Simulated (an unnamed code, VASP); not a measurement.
InP in VASP and in the unnamed code

```xyz
2
Lattice="0.0000 2.9538 2.9538 3.0084 0.0000 2.9538 3.0084 2.9538 0.0000" Properties=species:S:1:pos:R:3 pbc="T T T"
In    0.0000    0.0000    0.0000
P     1.5042    1.4769    1.4769
```

Change from the starting cell: uniaxial_x strain +1.9%.

Alike in both runs: task single point; functional HSE06; k mesh 6 × 6 × 6; no spin polarisation.

|  | VASP | unnamed code |
| --- | --- | --- |
| version | VASP 6.6.1 | unnamed code |
| potentials or method | VASP PAW PBE potentials, release 64 (In_d, P) | plane waves, PAW |
| plane-wave cutoff (eV) | 520 | 420 |
| occupations | gaussian, width 0.01 eV | fixed |
| valence electrons in the cell | 18 | 18 |

|  | VASP | unnamed code | unnamed code less VASP |
| --- | --- | --- | --- |
| gap on the k mesh at the Fermi level (eV) | 1.21 | 1.21 | +0.004 |
| pressure (GPa) | -1.5 | -1.4 | +0.11 |
| traceless stress, the component that is largest in VASP (GPa) | -0.60 | -0.60 | +0.002 |

The unnamed code's warnings: stress exchange threshold loose, stress scf threshold loose.

Run times:

|  | VASP | unnamed code |
| --- | --- | --- |
| wall time | not given | 77 s |
| run on | 2 cores (one MPI rank each) | 4 threads |
| processor | AMD EPYC 9R45 (Zen 5) | Arm Neoverse N1 |
| launch command | `mpirun -np 2 vasp_std > vasp.out` | `dft run input.yaml --threads 4 --pin off --max-ram 3686MiB --backend cpu --events-out ev --progress --plain --runs-dir out` |

Each run was timed once on a host shared with other jobs, which can slow it. A run may also have computed things that aren't shown. The unnamed code was a development build.
